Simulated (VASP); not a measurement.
# LiSi32 (a cell with a defect) in VASP: single point with LDA

Aim: the single point of LiSi32 (a cell with a defect) with LDA.

Program: VASP 6.6.1. These are calculated values, not measurements. Logs are shortened: lines on timing, memory, paths and dates and some standing lists are left out, and cuts for length are marked.

### 1 The cell of the first run

The cell holds a defect, 33 atoms: a = 9.356 Å, b = 9.356 Å, c = 9.356 Å, α = 109.47°, β = 109.47°, γ = 109.47°.

### 2 Single point, LDA

Contents of INCAR:

```
SYSTEM = LiSi32
PREC     = Accurate       ! precision mode
ENCUT    = 520            ! plane-wave cutoff, eV
EDIFF    = 1E-6           ! SCF threshold, eV
ISMEAR   = 0              ! smearing method
SIGMA    = 0.02           ! smearing width, eV
LREAL    = Auto         
LASPH    = .TRUE.         ! aspherical terms in the spheres
NELM     = 100            ! most SCF steps
ALGO     = Normal         ! electronic algorithm
ISIF     = 2              ! what is computed and relaxed
LWAVE    = .FALSE.        ! write WAVECAR
LCHARG   = .FALSE.        ! write CHGCAR
NBANDS   = 88             ! bands
NELECT   = 130.0
```

Contents of KPOINTS:

```
Automatic mesh
0
Gamma
  2 2 2
  0.5 0.5 0.5
```

Contents of POSCAR:

```
LiSi32
1.0
   -5.4019422872     -5.4019422872      5.4019422872
    5.4019422872     -5.4019422872     -5.4019422872
    5.4019422872      5.4019422872      5.4019422872
Si Li
32 1
Direct
    0.2493945563      0.7496062129      0.7503714932
   -0.0000054610      0.7460446235     -0.0024886419
    0.4918281904      0.4918376315      0.7433354128
    0.2503882730      0.4997933811      0.0007676868
   -0.0000108294      0.5081612046      0.2514967632
    0.7491978412      0.7492038576      0.2490991996
    0.5001978652      0.7505997444      0.5009684214
   -0.0000107369     -0.0000012958      0.7517242473
    0.7496008444      0.2494018685      0.7503712155
    0.4997871796      0.2503954000      0.0007643547
    0.2539525465      0.2539573596      0.2514695507
   -0.0000064792      0.2507982181      0.4998947335
    0.7505937280      0.5002042518      0.5009730493
    0.7460343495     -0.0000006479     -0.0024894749
    0.5081494496     -0.0000013884      0.2514963004
    0.2507922943     -0.0000005554      0.4998995466
    0.2515861754      0.7516730620      0.5023325604
   -0.0000057387      0.7499023101      0.7495948281
    0.5022066797      0.5022138993      0.5019226152
    0.2483151298      0.4999184287      0.7506600931
   -0.0000053684      0.4977899350     -0.0002896181
    0.7387938056      0.7387974154     -0.0100516624
    0.5000760572      0.7484065518      0.2507385174
   -0.0000044428      0.0000018512      0.5015677429
    0.7516675085      0.2515908960      0.5023313571
    0.4999137081      0.2483255890      0.7506584270
    0.2500895841      0.2500952302     -0.0003077597
   -0.0000033321      0.2612021612      0.2511496658
    0.7483961851      0.5000816107      0.2507414793
    0.7498916657     -0.0000000926      0.7495948281
    0.4977810493      0.0000017586     -0.0002898957
    0.2611889252      0.0000001851      0.2511532756
   -0.0000204556      0.0000008330      0.2090603601
```

Potentials or basis: VASP PAW LDA potentials, release 64 (Si, Li_sv).

Run with:

```sh
> cat potpaw_LDA.64/Si/POTCAR potpaw_LDA.64/Li_sv/POTCAR > POTCAR
> mpirun -np 1 vasp_std > vasp.out
```

OUTCAR:

```text
SYSTEM = LiSi32
   PREC = Accurate
   ENCUT = 520
   EDIFF = 1E-6
   ISMEAR = 0
   LREAL = Auto
   LASPH = .TRUE.
   NELM = 100
   ISIF = 2
   NELECT = 130.0

 ion  position               nearest neighbor table
   1  0.249  0.750  0.750-  18 2.33  31 2.33  20 2.33  17 2.33
   2  1.000  0.746  0.998-  21 2.33  18 2.33  32 2.40  22 2.40  33 2.54
   3  0.492  0.492  0.743-  22 2.31  19 2.33  20 2.33  26 2.33
   4  0.250  0.500  0.001-  27 2.33  21 2.33  23 2.33  20 2.33
   5  1.000  0.508  0.251-  28 2.31  21 2.33  29 2.33  17 2.33
   6  0.749  0.749  0.249-  23 2.33  29 2.33  24 2.35  22 2.36
   7  0.500  0.751  0.501-  30 2.33  19 2.33  17 2.33  23 2.33
   8  1.000  1.000  0.752-  30 2.33  18 2.33  27 2.33  24 2.34
   9  0.750  0.249  0.750-  30 2.33  21 2.33  26 2.33  25 2.33
  10  0.500  0.250  0.001-  27 2.33  31 2.33  29 2.33  26 2.33
  11  0.254  0.254  0.251-  19 2.33  27 2.33  32 2.40  28 2.40  33 2.54
  12  1.000  0.251  0.500-  20 2.33  25 2.33  24 2.35  28 2.36
  13  0.751  0.500  0.501-  18 2.33  19 2.33  25 2.33  29 2.33
  14  0.746  1.000  0.998-  31 2.33  30 2.33  22 2.40  28 2.40  33 2.54
  15  0.508  1.000  0.251-  32 2.31  31 2.33  23 2.33  25 2.33
  16  0.251  1.000  0.500-  17 2.33  26 2.33  24 2.35  32 2.36
  17  0.252  0.752  0.502-   5 2.33  16 2.33   7 2.33   1 2.33
  18  1.000  0.750  0.750-   2 2.33   1 2.33  13 2.33   8 2.33
  19  0.502  0.502  0.502-   3 2.33  11 2.33  13 2.33   7 2.33
  20  0.248  0.500  0.751-   3 2.33  12 2.33   1 2.33   4 2.33
  21  1.000  0.498  1.000-   5 2.33   2 2.33   4 2.33   9 2.33
  22  0.739  0.739  0.990-   3 2.31  33 2.34   6 2.36   2 2.40  14 2.40
  23  0.500  0.748  0.251-  15 2.33   6 2.33   4 2.33   7 2.33
  24  1.000  0.000  0.502-   8 2.34  16 2.35  12 2.35   6 2.35  33 2.74
  25  0.752  0.252  0.502-  15 2.33  12 2.33  13 2.33   9 2.33
  26  0.500  0.248  0.751-   3 2.33  16 2.33   9 2.33  10 2.33
  27  0.250  0.250  1.000-  11 2.33   4 2.33  10 2.33   8 2.33
  28  1.000  0.261  0.251-   5 2.31  33 2.34  12 2.36  11 2.40  14 2.40
  29  0.748  0.500  0.251-   5 2.33   6 2.33  10 2.33  13 2.33
  30  0.750  1.000  0.750-  14 2.33   9 2.33   7 2.33   8 2.33
  31  0.498  0.000  1.000-  15 2.33  14 2.33  10 2.33   1 2.33
  32  0.261  0.000  0.251-  15 2.31  33 2.34  16 2.36  11 2.40   2 2.40
  33  1.000  0.000  0.209-  28 2.34  22 2.34  32 2.34  14 2.54   2 2.54  11 2.54  24 2.74

  LATTYP: Found a body centered cubic cell.
 ALAT       =    10.8038845744

  Lattice vectors:

 A1 = (  -5.4019422872,  -5.4019422872,   5.4019422872)
 A2 = (   5.4019422872,  -5.4019422872,  -5.4019422872)
 A3 = (   5.4019422872,   5.4019422872,   5.4019422872)

Analysis of symmetry for initial positions (statically):
=====================================================================
 Subroutine PRICEL returns:
[... 173 lines left out ...]
   PSTRESS=    0.0 pullay stress
   NELECT =     130.0000    total number of electrons
   NUPDOWN=      -1.0000    fix difference up-down
   EMIN   =  10.00;   EMAX   =-10.00  energy-range for DOS
   EFERMI =   0.00;   METHOD = LEGACY
   ISMEAR =     0;   SIGMA  =   0.02  broadening in eV -4-tet -1-fermi 0-gaus
   EFERMI_NEDOS =   21; number of points for ismear=-14 and -15
   IALGO  =     38    algorithm
   IMIX   =      4    mixing-type and parameters
     AMIX     =   0.40;   BMIX     =  1.00
     AMIX_MAG =   1.60;   BMIX_MAG =  1.00
  volume/ion in A,a.u.               =      19.11       128.94
  Fermi-wavevector in a.u.,A,eV,Ry     =   0.967133  1.827616 12.726147  0.935345
  Thomas-Fermi vector in A             =   2.096993
   LORBIT       =      0    0 simple, 1 ext, 2 COOP (PROOUT), +10 PAW based schemes
   GGA     = CA    functional components
   LHFCALC =     F    Hartree Fock is set to
   AEXX    =    0.0000 exact exchange contribution
   IVDW    =     0    specifies the selected vdW correction
   LEPSILON=     F    determine dielectric tensor
   LRPA    =     F    only Hartree local field effects (RPA)
 non-spin polarized calculation
 Gauss-broadening in eV      SIGMA  =   0.02
  energy-cutoff  :      520.00
  volume of cell :      630.54
 maximum number of plane-waves:     17028
 NGX is ok and might be reduce to    70

 number of electron     129.9999991 magnetization

 Free energy of the ion-electron system (eV)
  ---------------------------------------------------
  ext. energy  EPLUGINS =         0.00000000
  ---------------------------------------------------
  free energy    TOTEN  =      -199.12437756 eV

  energy without entropy =     -199.12437756  energy(sigma->0) =     -199.12437756

 E-fermi :   5.4234     XC(G=0):  -9.6931

 val. band max:        5.2944767850   @ k =   0.2500   0.2500   0.2500
 cond. band min:       6.5145221644   @ k =  -0.2500   0.2500   0.2500
 fundamental gap:      1.2200453794
 Fermi energy:         5.4234334326

 k-point     1 :       0.2500    0.2500    0.2500
  band No.  band energies     occupation
      1     -39.4404      2.00000
      2      -5.2499      2.00000
      3      -5.2308      2.00000
      4      -5.2308      2.00000
      5      -5.2058      2.00000
      6      -3.3774      2.00000
[... 229 lines left out ...]
     76       8.3275      0.00000
     77       8.3779      0.00000
 [bands above 77 left out]

------------------------ aborting loop because EDIFF is reached ----------------------------------------

  FORCE on cell =-STRESS in cart. coord.  units (eV):
  Direction    XX          YY          ZZ          XY          YZ          ZX
  --------------------------------------------------------------------------------------
  -------------------------------------------------------------------------------------
  Total       -6.1267795     -6.1267795     -6.1267052     -0.5518248     -0.5514057     -0.5514057
  in kB      -15.5680072    -15.5680072    -15.5678184     -1.4021742     -1.4011092     -1.4011093
  external PRESSURE =     -15.5679442 kB  Pullay stress =       0.0000000 kB

 VOLUME and BASIS-vectors are now :
 -----------------------------------------------------------------------------
  energy-cutoff  :      520.00
  volume of cell :      630.54
      direct lattice vectors                 reciprocal lattice vectors
    -5.401942287 -5.401942287  5.401942287     0.000000000 -0.092559301  0.092559301
     5.401942287 -5.401942287 -5.401942287     0.092559301 -0.092559301  0.000000000
     5.401942287  5.401942287  5.401942287     0.092559301  0.000000000  0.092559301

 POSITION                                       TOTAL-FORCE (eV/Angst)
 -----------------------------------------------------------------------------------
      6.75558     -1.34308      1.35135        -0.002046     -0.016337     -0.003745
      4.01668     -4.04350      6.76032         0.036858     -0.032666     -0.032870
      4.01551     -1.29825      4.01540        -0.019729     -0.013704     -0.019568
      1.35142     -4.04829     -1.34313        -0.003829     -0.002087     -0.016372
     -1.29826     -6.78837      4.01540        -0.013704     -0.019729     -0.019568
      1.34565     -6.74866      1.34559        -0.021086     -0.013331     -0.021075
[... 25 lines left out ...]
     -0.05421     -0.05421      2.76764        -0.030076     -0.030076     -0.027100
     -4.27250     -4.27250      6.53116         0.432362      0.432362      0.432732
 -----------------------------------------------------------------------------------
    total drift:                               -0.008730     -0.004112     -0.005800

  FREE ENERGIE OF THE ION-ELECTRON SYSTEM (eV)
  ---------------------------------------------------
  free  energy   TOTEN  =      -199.1243775623 eV

  energy  without entropy=     -199.1243775623  energy(sigma->0) =     -199.12437756
```

OSZICAR:

```text
N       E                     dE             d eps       ncg     rms          rms(c)
DAV:   1     0.349296956668E+03    0.34930E+03   -0.49899E+04   528   0.124E+03
DAV:   2    -0.161484144296E+03   -0.51078E+03   -0.48055E+03   624   0.193E+02
DAV:   3    -0.201467599299E+03   -0.39983E+02   -0.39402E+02   712   0.479E+01
DAV:   4    -0.203450392001E+03   -0.19828E+01   -0.19659E+01   864   0.104E+01
DAV:   5    -0.203517626387E+03   -0.67234E-01   -0.67195E-01   688   0.156E+00    0.206E+01
DAV:   6    -0.200472897974E+03    0.30447E+01   -0.19447E+00   624   0.321E+00    0.124E+01
DAV:   7    -0.199130594332E+03    0.13423E+01   -0.38316E+00   656   0.411E+00    0.112E+00
DAV:   8    -0.199123553200E+03    0.70411E-02   -0.29852E-01   592   0.152E+00    0.722E-01
DAV:   9    -0.199124702772E+03   -0.11496E-02   -0.17425E-02   640   0.382E-01    0.285E-01
DAV:  10    -0.199124277216E+03    0.42556E-03   -0.38745E-03   624   0.146E-01    0.131E-01
DAV:  11    -0.199124376954E+03   -0.99738E-04   -0.35409E-04   632   0.495E-02    0.614E-02
DAV:  12    -0.199124378746E+03   -0.17914E-05   -0.55269E-05   608   0.196E-02    0.130E-02
DAV:  13    -0.199124377641E+03    0.11044E-05   -0.15815E-05   608   0.105E-02    0.534E-03
DAV:  14    -0.199124377562E+03    0.78953E-07   -0.17246E-06   392   0.336E-03
   1 F= -.19912438E+03 E0= -.19912438E+03  d E =-.248758E-20
```

stdout:

```text
POSCAR found type information on POSCAR SiLi
 POSCAR found :  2 types and      33 ions
 scaLAPACK will be used
 LDA part: xc-table for (Slater(with rela. corr.)+CA(PZ))
 , standard interpolation
 POSCAR, INCAR and KPOINTS ok, starting setup
 FFT: planning ... GRIDC
 FFT: planning ... GRID_SOFT
 FFT: planning ... GRID
 WAVECAR not read
 entering main loop
 the old and the new charge density differ
 old charge density:   131.00000 new  130.00000
    0.206E+01
```

Wall time 2.9 min (1 thread of AMD EPYC 9R45 (Zen 5), shared host); peak memory 0.51 GiB.

What came out:

```
Free energy   : -199.1244 eV
Largest force : 0.749 eV/Å
```

Forces in eV/Å, atoms in the order of the input:
```
Si  -0.002 -0.016 -0.004
Si   0.037 -0.033 -0.033
Si  -0.020 -0.014 -0.020
Si  -0.004 -0.002 -0.016
Si  -0.014 -0.020 -0.020
Si  -0.021 -0.013 -0.021
Si  -0.016 -0.004 -0.002
Si  -0.005 -0.005 -0.004
Si  -0.004 -0.016 -0.002
Si  -0.016 -0.002 -0.004
Si  -0.033  0.037 -0.033
Si  -0.013 -0.021 -0.021
Si  -0.002 -0.004 -0.016
Si  -0.033 -0.033  0.037
Si  -0.020 -0.020 -0.014
Si  -0.021 -0.021 -0.013
Si  -0.012 -0.008 -0.012
Si  -0.011 -0.015 -0.015
Si  -0.035  0.016 -0.035
Si  -0.012 -0.012 -0.008
Si   0.016 -0.035 -0.035
Si  -0.030 -0.027 -0.030
Si  -0.008 -0.012 -0.012
Si   0.000  0.000  0.000
Si  -0.012 -0.008 -0.012
Si  -0.008 -0.012 -0.012
Si  -0.015 -0.011 -0.015
Si  -0.027 -0.030 -0.030
Si  -0.012 -0.012 -0.008
Si  -0.015 -0.015 -0.011
Si  -0.035 -0.035  0.015
Si  -0.030 -0.030 -0.027
Li   0.432  0.432  0.433
```

Caveat: the cell carries a net charge on a neutralising background, which shifts energy and pressure; the cell is charged against a uniform background, so pressure and absolute levels hang on convention; the cutoff is under 1.25 times the usual one of these potentials, so pressure, stress and relaxed cells hold a basis-set (Pulay) error.
